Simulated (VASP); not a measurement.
Set up this calculation in VASP 6.6.1, as the native input.

- Task: single point
- Functional: PBE
- Potentials or basis: VASP PAW PBE potentials, release 64 (Cr_pv)
- Cutoff: 520 eV
- k mesh: 20 × 20 × 20
- Occupations: gaussian, width 0.1 eV
- Spin: no spin polarisation
- Dipole correction: no
- Further INCAR settings: ALGO = Normal; EDIFF = 1e-06; NBANDS = 12

The structure of Cr lies in POSCAR:

```
Cr
1.0
   -1.4239150041      1.4239150041      1.4239150041
    1.4239150041     -1.4239150041      1.4239150041
    1.4239150041      1.4239150041     -1.4239150041
Cr
1
Direct
    0.0000000000      0.0000000000      0.0000000000
```

These files were run (other wordings do the same):

INCAR

```
PREC = Accurate
ENCUT = 520
EDIFF = 1E-6
ISMEAR = 0
SIGMA = 0.1
LREAL = False
LASPH = True
NELM = 80
ALGO = Normal
ISIF = 2
LWAVE = False
LCHARG = True
GGA = PE
LELF = True
LVHAR = True
NBANDS = 12
```

KPOINTS

```
Automatic mesh
0
Gamma
  20 20 20
```

Potentials or basis: VASP PAW PBE potentials, release 64 (Cr_pv).

Run with:

```bash
$ cat potpaw_PBE.64/Cr_pv/POTCAR > POTCAR
$ mpirun -np 1 vasp_std > vasp.out
```

It gave:

```yaml
Pressure: -1.1 GPa
Band_gap_on_the_k_mesh: zero (band 6 reaches 13.42 eV, above the bottom of band 7 at 10.06 eV)
```

Caveat: the run has no spin polarisation.

It took 14 s on 1 thread of Intel Xeon 6975P-C (shared host), peak memory 0.14 GiB.
